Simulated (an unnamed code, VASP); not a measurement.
**Two plane-wave programs on InC2**

```
CELL_PARAMETERS angstrom
4.12816 0.00000 0.00000
-2.06408 3.57509 0.00000
0.00000 0.00000 8.98475
ATOMIC_POSITIONS crystal
In 0.37894 0.00000 0.66667
In 0.00000 0.37894 0.33333
In 0.62106 0.62106 0.00000
C 0.36160 0.16690 0.19379
C 0.83310 0.19470 0.86046
C 0.80530 0.63840 0.52713
C 0.16690 0.36160 0.80621
C 0.19470 0.83310 0.13954
C 0.63840 0.80530 0.47287
```

Alike in both runs: functional PBE; k mesh 12 × 12 × 4; occupations gaussian, width 0.1 eV; no spin polarisation.

The unnamed code relaxed the structure, and its values are those at the end. VASP's run is a single point on that final structure, the one shown.

|  | VASP | unnamed code |
| --- | --- | --- |
| version | VASP 6.6.1 | unnamed code |
| potentials or method | VASP PAW PBE potentials, release 64 (In_d, C) | scalar-relativistic, plane waves, PAW |
| plane-wave cutoff (eV) | 520 | 420 |
| valence electrons in the cell | 63 | 63 |

```csv
,VASP,unnamed code,unnamed code less VASP
gap on the k mesh at the Fermi level (eV),none,none,-
pressure (GPa),0.2,0.0,-0.18
rms of the force components (eV/Å),0.042,0.001,-0.0410
```

A gap of «none» marks a metal or a gap that the smearing closes.

Cost of the runs:

- unnamed code: 7.1 min of wall time on 1 thread of an AMD EPYC (Zen 3), started by `dft run input.yaml --threads 1 --pin off --max-ram 2560MiB --backend cpu --events-out ev --progress --plain --runs-dir out`.

Each time is that of a single run on a host shared with other jobs, which can slow it. The unnamed code's time covers its whole relaxation, of 6 steps. The unnamed code was a development build. These times show the scale of the cost.
